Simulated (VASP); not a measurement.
A run of VASP 6.6.1:

File POSCAR:

```
Hf
1.0
    0.0000000000      2.2397317554      2.2397317554
    2.2397317554      0.0000000000      2.2397317554
    2.2397317554      2.2397317554      0.0000000000
Hf
1
Direct
    0.0000000000      0.0000000000      0.0000000000
```

INCAR.step1

```
PREC = Accurate
ENCUT = 520
ISMEAR = 0
SIGMA = 0.1
LREAL = False
LASPH = True
NELM = 100
NBANDS = 11
GGA = PE
ALGO = Normal
EDIFF = 1E-4
LWAVE = True
LCHARG = False
```

Contents of INCAR.step2:

```
PREC = Accurate
ENCUT = 520
EDIFF = 1E-7
ISMEAR = 0
SIGMA = 0.1
LREAL = False
LASPH = True
NELM = 100
ALGO = Normal
ISIF = 2
LWAVE = False
LCHARG = True
METAGGA = R2SCAN
LMIXTAU = True
LELF = True
LVHAR = True
NBANDS = 11
ISTART = 1
```

File KPOINTS:

```
regular mesh
0
Gamma
  16 16 16
```

Potentials or basis: VASP PAW PBE potentials, release 64 (Hf_pv).

The run is started by

```sh
$ cat potpaw_PBE.64/Hf_pv/POTCAR > POTCAR
$ cp INCAR.step1 INCAR
$ mpirun -np 1 vasp_std > vasp.out
$ cp INCAR.step2 INCAR
$ mpirun -np 1 vasp_std > vasp.out
```

Hardware: 1 thread of Intel(R) Xeon(R) 6975P-C (Granite Rapids), with other jobs on the host.

Q: Estimate the wall time of this run.

A: It took 41 s on 1 thread of Intel(R) Xeon(R) 6975P-C (Granite Rapids) (shared host), peak memory 0.16 GiB. Counts: k points 145.
